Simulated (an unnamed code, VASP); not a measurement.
## One calculation of Be2P, two programs

```xyz
3
Lattice="3.4074 0.0000 0.0000 -1.7037 2.9509 0.0000 0.0000 0.0000 4.1801" Properties=species:S:1:pos:R:3 pbc="T T T"
Be    0.0000    0.0000    3.1891
Be    0.0000    0.0000    0.9911
P     0.0000    1.9673    0.0000
```

Change from the starting cell: ordered vacancies on the anion sites of nickel arsenide (P-6m2, No. 187).

Alike in both runs: functional PBE; k mesh 6 × 6 × 4; occupations gaussian, width 0.1 eV; no spin polarisation.

The unnamed code relaxed the structure, and its values are those at the end. VASP's run is a single point on that final structure, the one shown.

|  | VASP | unnamed code |
| --- | --- | --- |
| version | VASP 6.6.1 | unnamed code |
| potentials or method | VASP PAW PBE potentials, release 64 (Be, P) | scalar-relativistic, plane waves, PAW |
| plane-wave cutoff (eV) | 520 | 420 |
| valence electrons in the cell | 9 | 9 |

|  | VASP | unnamed code | unnamed code less VASP |
| --- | --- | --- | --- |
| gap on the k mesh at the Fermi level (eV) | none | none | - |
| pressure (GPa) | 0.2 | 0.2 | -0.06 |
| rms of the force components (eV/Å) | 0.004 | 0.005 | +0.0011 |

A gap of «none» marks a metal or a gap that the smearing closes.

The k mesh is coarse, so the values compare programs but aren't converged.

Cost of the runs:

- unnamed code: 7.1 s of wall time on 1 thread of an Arm Neoverse V2, started by `dft run input.yaml --threads 1 --pin off --max-ram 2048MiB --backend cpu --events-out ev --progress --plain --runs-dir out`.

Each run was timed once on a shared host, so it is rough. The unnamed code's time covers its whole relaxation, of 7 steps. The unnamed code was a development build.
